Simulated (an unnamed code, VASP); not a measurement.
CdSe3S in VASP and in the unnamed code

```
CELL_PARAMETERS angstrom
4.93402 0.00000 0.00000
0.00000 4.93402 0.00000
0.00000 0.00000 5.83025
ATOMIC_POSITIONS crystal
Cd 0.00000 0.00000 0.56785
Se 0.00000 0.50000 0.32082
Se 0.00000 0.00000 0.00935
Se 0.50000 0.00000 0.32082
S 0.50000 0.50000 0.21967
```

Change from the starting cell: species swapped into the RbSeBr3 type (P4mm, No. 99).

Alike in both runs: functional PBE; k mesh 8 × 8 × 8; occupations gaussian, width 0.1 eV; no spin polarisation.

The unnamed code relaxed the structure, and its values are those at the end. VASP's run is a single point on that final structure, the one shown.

|  | VASP | unnamed code |
| --- | --- | --- |
| version | VASP 6.6.1 | unnamed code |
| potentials or method | VASP PAW PBE potentials, release 64 (Cd, Se, S) | scalar-relativistic, plane waves, PAW |
| plane-wave cutoff (eV) | 520 | 420 |
| valence electrons in the cell | 36 | 74 |

|  | VASP | unnamed code | unnamed code less VASP |
| --- | --- | --- | --- |
| gap on the k mesh at the Fermi level (eV) | none | none | - |
| pressure (GPa) | 0.1 | 0.0 | -0.08 |
| rms of the force components (eV/Å) | 0.010 | 0.001 | -0.0089 |

A gap of «none» marks a metal or a gap that the smearing closes. VASP's potentials hold 36 valence electrons a cell and the unnamed code's 74, so a difference there can come from the potentials and not from the codes.

Run times:

|  | VASP | unnamed code |
| --- | --- | --- |
| wall time | not given | 264 s |
| run on | 1 core | 1 thread |
| processor | Intel Xeon 8259CL | Intel Xeon Platinum 8259CL (Skylake/Cascade Lake) |
| launch command | `mpirun -np 1 vasp_std > vasp.out` | `dft run input.yaml --threads 1 --pin off --max-ram 2560MiB --backend cpu --events-out ev --progress --plain --runs-dir out` |

Each run was timed once on a host shared with other jobs, which can slow it. The unnamed code's time covers its whole relaxation, of 6 steps. The unnamed code was a development build.
